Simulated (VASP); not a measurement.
## Mn: single point with PBE

Mn:

```
Mn
1.0
     0.00000    1.76349    1.76349
     1.76349    0.00000    1.76349
     1.76349    1.76349    0.00000
Mn
1
Direct
  0.00000 0.00000 0.00000
```

* Program: VASP 6.6.1
* Task: single point
* Functional: PBE
* Potentials or basis: VASP PAW PBE potentials, release 64 (Mn_pv)
* Cutoff: 520 eV
* k mesh: 27 × 27 × 27
* Occupations: fermi-dirac, width 0.0612256 eV
* Spin: no spin polarisation
* Dipole correction: no
* Further INCAR settings: ALGO = Normal; EDIFF = 1e-07; NBANDS = 12

| Item | Value |
| --- | --- |
| Pressure | -5.6 GPa |

Levels at points of the mesh, in eV from the Fermi level:
| k point | band 5 | band 6 | band 7 | band 8 | band 9 | band 10 |
| --- | --- | --- | --- | --- | --- | --- |
| (0.00, 0.00, 0.00) | -1.11 | -1.11 | -1.11 | 0.52 | 0.52 | 21.26 |

Run time: 73 s on 1 thread of Intel(R) Xeon(R) Platinum 8259CL CPU @ 2.50GHz (Skylake/Cascade Lake), on a shared host, peak memory 0.18 GiB.

Caveat: the run has no spin polarisation. Spin polarisation is off, so any magnetic state and its effect on volume and gap are missing.
